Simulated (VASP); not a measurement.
# Si2Ge (C2/m) in VASP: a series of runs, part 2 of 2

VASP 6.6.1. The steps go on from the part before.

## 4. Relaxation of cell and atoms, PBE

INCAR

```
SYSTEM = Si2Ge
PREC = Accurate ; ENCUT = 600
EDIFF = 1E-6 ; ISMEAR = 0
SIGMA = 0.1 ; LREAL = .False.
LASPH = .True. ; NELM = 100
ALGO = Normal ; ISIF = 3
LWAVE = .False. ; LCHARG = .False.
GGA = PE ; IBRION = 2
NSW = 90 ; EDIFFG = -0.04
```

KPOINTS

```
Automatic mesh
0
Gamma
  6 6 4
  0 0 0
```

POSCAR

```
Si2Ge
1.0
    2.8439481000     -2.4656152800      0.0000000000
    2.8439481000      2.4656152800      0.0000000000
   -1.9103719600      0.0000000000      7.0844059800
Si Ge
4 2
Direct
    0.3750000000      0.3750000000      0.6250000000
    0.7083333300      0.7083333300      0.9583333300
    0.2916666700      0.2916666700      0.0416666700
    0.6250000000      0.6250000000      0.3750000000
    0.0416666700      0.0416666700      0.2916666700
    0.9583333300      0.9583333300      0.7083333300
```

Potentials or basis: VASP PAW PBE potentials, release 64 (Si, Ge_d).

On the command line:

```sh
cat potpaw_PBE.64/Si/POTCAR potpaw_PBE.64/Ge_d/POTCAR > POTCAR
mpirun -np 1 vasp_std > vasp.out
```

OUTCAR:

```text
SYSTEM = Si2Ge
   PREC = Accurate
   ENCUT = 600
   EDIFF = 1E-6
   ISMEAR = 0
   LREAL = .False.
   LASPH = .True.
   NELM = 100
   ISIF = 3
   GGA = PE
   IBRION = 2
   NSW = 90
   EDIFFG = -0.04

 ion  position               nearest neighbor table
   1  0.375  0.375  0.625-   6 2.55   6 2.55   4 2.60   6 2.60   5 2.68   2 2.68
   2  0.708  0.708  0.958-   3 2.55   3 2.55   3 2.60   6 2.60   1 2.68   5 2.68
   3  0.292  0.292  0.042-   2 2.55   2 2.55   2 2.60   5 2.60   4 2.68   6 2.68
   4  0.625  0.625  0.375-   5 2.55   5 2.55   1 2.60   5 2.60   3 2.68   6 2.68
   5  0.042  0.042  0.292-   4 2.55   4 2.55   3 2.60   4 2.60   1 2.68   2 2.68
   6  0.958  0.958  0.708-   1 2.55   1 2.55   2 2.60   1 2.60   4 2.68   3 2.68

  LATTYP: Found a base centered monoclinic cell.
 ALAT       =     5.6878962000
 B/A-ratio  =     0.8669691546
 C/A-ratio  =     1.2900131110
 COS(beta)  =    -0.2603587325

  Lattice vectors:

 A1 = (   2.8439481000,  -2.4656152800,   0.0000000000)
 A2 = (   2.8439481000,   2.4656152800,   0.0000000000)
 A3 = (  -1.9103719600,   0.0000000000,   7.0844059800)

Analysis of symmetry for initial positions (statically):
=====================================================================
 Subroutine PRICEL returns:
 Original cell was already a primitive cell.

 Routine SETGRP: Setting up the symmetry group for a
 base centered monoclinic supercell.

 Subroutine GETGRP returns: Found  4 space group operations
 (whereof  4 operations were pure point group operations)
 out of a pool of  4 trial point group operations.

The static configuration has the point symmetry C_2h.

Analysis of symmetry for dynamics (positions and initial velocities):
=====================================================================
 Subroutine PRICEL returns:
 Original cell was already a primitive cell.

 Routine SETGRP: Setting up the symmetry group for a
 base centered monoclinic supercell.

 Subroutine GETGRP returns: Found  4 space group operations
 (whereof  4 operations were pure point group operations)
 out of a pool of  4 trial point group operations.

The dynamic configuration has the point symmetry C_2h.

 Subroutine INISYM returns: Found  4 space group operations
 (whereof  4 operations are pure point group operations),
 and found     1 'primitive' translations

----------------------------------------------------------------------------------------

                                     Primitive cell

  volume of cell :      99.3529

  direct lattice vectors                    reciprocal lattice vectors
     2.843948100 -2.465615280  0.000000000     0.175811928 -0.202789139  0.047409222
     2.843948100  2.465615280  0.000000000     0.175811928  0.202789139  0.047409222
    -1.910371960  0.000000000  7.084405980     0.000000000  0.000000000  0.141155095

  length of vectors
     3.763947330  3.763947330  7.337460672     0.272545232  0.272545232  0.141155095

  position of ions in fractional coordinates (direct lattice)
     0.375000000  0.375000000  0.625000000
     0.708333330  0.708333330  0.958333330
     0.291666670  0.291666670  0.041666670
     0.625000000  0.625000000  0.375000000
     0.041666670  0.041666670  0.291666670
     0.958333330  0.958333330  0.708333330

  ion indices of the primitive-cell ions
   primitive index   ion index
[... 73 lines left out ...]
   LNONCOLLINEAR =      F non collinear calculations
   LSORBIT =      F    spin-orbit coupling
   LASPH  =      T    aspherical Exc in radial PAW
   ENCUT  =  600.0 eV  44.10 Ry    6.64 a.u.   7.52  7.52 14.65*2*pi/ulx,y,z
   NELM   =    100;   NELMIN=  2; NELMDL= -5     # of ELM steps
   EDIFF  = 0.1E-05   stopping-criterion for ELM
   LREAL  =      F    real-space projection
   EDIFFG = -.4E-01   stopping-criterion for IOM
   NSW    =     90    number of steps for IOM
   IBRION =      2    ionic relax: 0-MD 1-quasi-New 2-CG
   NFREE  =      1    steps in history (QN), initial steepest desc. (CG)
   ISIF   =      3    stress and relaxation
   ISYM   =      2    0-nonsym 1-usesym 2-fastsym
   POTIM  = 0.5000    time-step for ionic-motion
   TEBEG  =    0.0;   TEEND  =   0.0 temperature during run
   PSTRESS=    0.0 pullay stress
   NELECT =      44.0000    total number of electrons
   NUPDOWN=      -1.0000    fix difference up-down
   EMIN   =  10.00;   EMAX   =-10.00  energy-range for DOS
   EFERMI =   0.00;   METHOD = LEGACY
   ISMEAR =     0;   SIGMA  =   0.10  broadening in eV -4-tet -1-fermi 0-gaus
   EFERMI_NEDOS =   21; number of points for ismear=-14 and -15
   IALGO  =     38    algorithm
   IMIX   =      4    mixing-type and parameters
     AMIX     =   0.40;   BMIX     =  1.00
     AMIX_MAG =   1.60;   BMIX_MAG =  1.00
  volume/ion in A,a.u.               =      16.56       111.74
  Fermi-wavevector in a.u.,A,eV,Ry     =   1.247859  2.358112 21.186347  1.557153
  Thomas-Fermi vector in A             =   2.381972
   LORBIT       =      0    0 simple, 1 ext, 2 COOP (PROOUT), +10 PAW based schemes
   GGA     = PE    functional components
   LHFCALC =     F    Hartree Fock is set to
   AEXX    =    0.0000 exact exchange contribution
   IVDW    =     0    specifies the selected vdW correction
   LEPSILON=     F    determine dielectric tensor
   LRPA    =     F    only Hartree local field effects (RPA)
 conjugate gradient relaxation of ions
 non-spin polarized calculation
 Gauss-broadening in eV      SIGMA  =   0.10
  energy-cutoff  :      600.00
  volume of cell :       99.35
 maximum number of plane-waves:      3342
   NGX = 15   NGY = 15   NGZ = 29

--------------------------------------- Ionic step        1  -------------------------------------------

 number of electron      43.9999961 magnetization

 Free energy of the ion-electron system (eV)
  ---------------------------------------------------
  ext. energy  EPLUGINS =         0.00000000
  ---------------------------------------------------
  free energy    TOTEN  =       -28.74033827 eV

  energy without entropy =      -28.72523054  energy(sigma->0) =      -28.73278441

------------------------ aborting loop because EDIFF is reached ----------------------------------------

  FORCE on cell =-STRESS in cart. coord.  units (eV):
  Direction    XX          YY          ZZ          XY          YZ          ZX
  --------------------------------------------------------------------------------------
  -------------------------------------------------------------------------------------
  Total       -0.3763676     -0.2571392      1.3830859      0.0000000      0.0000000      0.7976237
  in kB       -6.0693537     -4.1466596     22.3038243      0.0000000      0.0000000     12.8625841
  external PRESSURE =       4.0292704 kB  Pullay stress =       0.0000000 kB
[... 101 lines left out ...]
  FREE ENERGIE OF THE ION-ELECTRON SYSTEM (eV)
  ---------------------------------------------------
  free  energy   TOTEN  =       -28.8145075967 eV

  energy  without entropy=      -28.8038126323  energy(sigma->0) =      -28.80916011

[... ionic steps 4 to 13 ...]

--------------------------------------- Ionic step       14  -------------------------------------------

 number of electron      44.0000003 magnetization

------------------------ aborting loop because EDIFF is reached ----------------------------------------
[... 75 lines left out ...]
--------------------------------------- Ionic step       16  -------------------------------------------

 number of electron      43.9999981 magnetization

 Free energy of the ion-electron system (eV)
  ---------------------------------------------------
  ext. energy  EPLUGINS =         0.00000000
  ---------------------------------------------------
  free energy    TOTEN  =       -28.84502965 eV

  energy without entropy =      -28.83669888  energy(sigma->0) =      -28.84086427

 E-fermi :   7.9605     XC(G=0): -10.9580

 val. band max:        7.9546971801   @ k =  -0.1667   0.0000   0.2500
 cond. band min:       7.9813934206   @ k =   0.3333   0.3333  -0.0000
 fundamental gap:      0.0266962405
 Fermi energy:         7.9604918670

 k-point     1 :       0.0000    0.0000    0.0000
  band No.  band energies     occupation
      1     -16.5770      2.00000
      2     -16.5752      2.00000
      3     -16.5646      2.00000
      4     -16.5537      2.00000
      5     -16.5533      2.00000
      6     -16.5522      2.00000
[... 685 lines left out ...]
     25      10.2649      0.00000
     26      11.0584      0.00000

 [... further k-points ...]

------------------------ aborting loop because EDIFF is reached ----------------------------------------

  FORCE on cell =-STRESS in cart. coord.  units (eV):
  Direction    XX          YY          ZZ          XY          YZ          ZX
  --------------------------------------------------------------------------------------
  -------------------------------------------------------------------------------------
  Total        0.0712717     -0.0911920     -0.0413430      0.0000000      0.0000000      0.0193306
  in kB        1.1353745     -1.4527101     -0.6586038      0.0000000      0.0000000      0.3079404
  external PRESSURE =      -0.3253131 kB  Pullay stress =       0.0000000 kB
[... 21 lines left out ...]
  FREE ENERGIE OF THE ION-ELECTRON SYSTEM (eV)
  ---------------------------------------------------
  free  energy   TOTEN  =       -28.8450296477 eV

  energy  without entropy=      -28.8366988836  energy(sigma->0) =      -28.84086427

 reached required accuracy - stopping structural energy minimisation
```

It took 21 min on 1 thread of Intel Xeon 6975P-C (Granite Rapids), shared host; peak memory 0.31 GiB.

Results:

* Free energy: -28.8450 eV
* Relaxed volume: 16.76 Å³/atom
* Relaxed cell: a = 3.752 Å, b = 3.752 Å, c = 7.435 Å, α = 100.40°, β = 100.40°, γ = 81.63°
* Space group after relaxing (to 0.1 Å): C2/m (No. 12)
* Energy gained by relaxing: 17.4 meV/atom
* Ionic steps: 16
* Pressure after relaxing: 0.0 GPa
* Largest force after relaxing: 0.035 eV/Å
* Band gap on the k mesh: zero (bands 22 and 23 overlap by 3.40 eV)

Forces on the atoms (eV/Å):
```
Si  -0.007  0.000  0.034
Si  -0.011  0.000 -0.018
Si   0.011  0.000  0.018
Si   0.007  0.000 -0.034
Ge  -0.015  0.000  0.017
Ge   0.015  0.000 -0.017
```

The path:
```csv
step,energy change (eV),largest force (eV/Å),pressure (GPa),volume (Å³)
1,0.0000,0.4914,0.40,99.35
2,-0.0521,0.3717,0.08,99.94
3,-0.0742,0.1985,-0.16,100.46
4,-0.0764,0.1751,-0.29,100.67
5,-0.0862,0.1241,0.21,100.23
6,-0.0908,0.1183,0.63,99.81
7,-0.0968,0.1071,-0.07,100.52
8,-0.0969,0.1034,-0.33,100.78
9,-0.0970,0.1051,-0.27,100.70
10,-0.0993,0.0899,-0.06,100.53
11,-0.1007,0.0755,0.14,100.35
12,-0.0997,0.0710,0.60,99.97
13,-0.1009,0.0699,0.21,100.24
14,-0.1029,0.0517,0.12,100.34
15,-0.1041,0.0520,0.04,100.49
16,-0.1047,0.0350,-0.03,100.57
```

Final structure:
```xyz
6
Lattice="2.8396 -2.4526 0.0266 2.8396 2.4526 0.0266 -1.8410 0.0000 7.2033" Properties=species:S:1:pos:R:3 pbc="T T T"
Si    1.0809    0.0000    4.5356
Si    2.1883    0.0000    6.9390
Si    1.6499    0.0000    0.3175
Si    2.7573    0.0000    2.7209
Ge   -0.3758    0.0000    2.0657
Ge    4.2140    0.0000    5.1908
```

Levels at points of the mesh, in eV from the Fermi level:
```csv
k point,band 19,band 20,band 21,band 22,band 23,band 24,band 25,band 26
"(0.00, 0.00, 0.00)",-2.27,-2.01,-1.80,-1.77,0.85,1.00,2.14,3.08
"(0.50, 0.00, 0.00)",-1.62,-1.20,-0.87,0.72,0.79,1.57,2.05,2.57
"(0.50, 0.50, 0.00)",-3.81,-3.64,-3.53,-3.47,-1.08,-0.61,2.91,3.17
"(0.00, 0.00, 0.50)",-1.86,-1.76,-1.49,-0.14,-0.03,1.71,3.28,3.58
"(0.50, 0.00, 0.50)",-1.81,-1.50,0.29,0.49,0.54,0.89,2.35,2.36
"(0.50, 0.50, 0.50)",-4.55,-4.52,-1.96,-1.84,-1.60,0.35,0.70,1.64
```

## 5. Single point, PBE

This run uses another cell than the first one, of 16.67 Å³/atom.

INCAR

```
  PREC = Accurate
  ENCUT = 520
  EDIFF = 1E-6
  ISMEAR = 0
  SIGMA = 0.1
  LREAL = False
  LASPH = True
  NELM = 60
  ALGO = Normal
  ISIF = 2
  LWAVE = False
  LCHARG = False
  GGA = PE
  NBANDS = 31
```

KPOINTS

```
Automatic mesh
0
Gamma
  10 10 6
```

POSCAR

```
Si2Ge
1.0
    2.8339169865     -2.4734708432     -0.0154105838
    2.8339169865      2.4734708432     -0.0154105838
   -1.7150140372      0.0000000000      7.1430292791
Si Ge
4 2
Direct
    0.3953951024      0.3953951024      0.6288398570
    0.6996323249      0.6996323249      0.9603201633
    0.3003676751      0.3003676751      0.0396798367
    0.6046048976      0.6046048976      0.3711601430
    0.0330769894      0.0330769894      0.2898912233
    0.9669230106      0.9669230106      0.7101087767
```

On the command line:

```sh
cat potpaw_PBE.64/Si/POTCAR potpaw_PBE.64/Ge_d/POTCAR > POTCAR
mpirun -np 1 vasp_std > vasp.out
```

Wall time 7.5 min (1 thread of Intel Xeon 6975P-C (Granite Rapids), shared host); peak memory 0.5 GiB.

The run converged. Its results:

* Free energy: -28.8444 eV
* Pressure: -0.2 GPa
* Largest force: 0.005 eV/Å
* Band gap on the k mesh: zero (bands 22 and 23 overlap by 4.17 eV)

Forces on the atoms (eV/Å):
```
Si   0.002  0.000 -0.001
Si  -0.005  0.000  0.001
Si   0.005  0.000 -0.001
Si  -0.002  0.000  0.001
Ge  -0.001  0.000 -0.003
Ge   0.001  0.000  0.003
```

Levels at points of the mesh, in eV from the Fermi level:
```tsv
k point	band 20	band 21	band 22	band 23	band 24	band 25
(0.00, 0.00, 0.00)	-1.89	-1.87	-1.76	0.77	0.89	2.10
(0.50, 0.00, 0.00)	-1.22	-0.92	0.62	0.67	1.52	2.08
(0.50, 0.50, 0.00)	-3.65	-3.56	-3.52	-0.93	-0.50	2.94
(0.00, 0.00, 0.50)	-1.93	-1.56	-0.19	-0.11	1.75	3.30
(0.50, 0.00, 0.50)	-1.49	0.29	0.41	0.43	0.80	2.19
(0.50, 0.50, 0.50)	-4.49	-2.09	-1.88	-1.57	0.42	0.83
```

## 6. Overview

| task | cell | k mesh | cutoff (eV) | gap on the mesh (eV) | pressure (GPa) | largest force (eV/Å) |
| --- | --- | --- | --- | --- | --- | --- |
| single point | a = 3.764, b = 3.764, c = 7.337 Å, angles 101.3, 101.3, 81.8°, 6 atoms, atomic positions A | 6 × 6 × 4 | 520 | none | 0.4 | 0.49 |
| single point | a = 3.759, b = 3.759, c = 7.405 Å, angles 99.9, 99.9, 81.4°, 6 atoms, atomic positions B | 6 × 6 × 4 | 520 | none | 0.0 | 0.01 |
| relaxation of cell and atoms | relaxed from a = 3.764, b = 3.764, c = 7.337 Å, angles 101.3, 101.3, 81.8°, 6 atoms, atomic positions A | 6 × 6 × 4 | 600 | none | 0.0 | 0.04 |
| single point | a = 3.762, b = 3.762, c = 7.346 Å, angles 100.4, 100.4, 82.2°, 6 atoms, atomic positions C | 10 × 10 × 6 | 520 | none | -0.2 | - |

Alike in all rows: level PBE; potentials or basis VASP PAW PBE potentials, release 64 (Si, Ge_d); no spin polarisation; smearing gaussian 0.1 eV.

Absolute energies hang on the potentials; compare differences alone.

The gap in the log of VASP goes by the Fermi energy; the results here count the filled bands.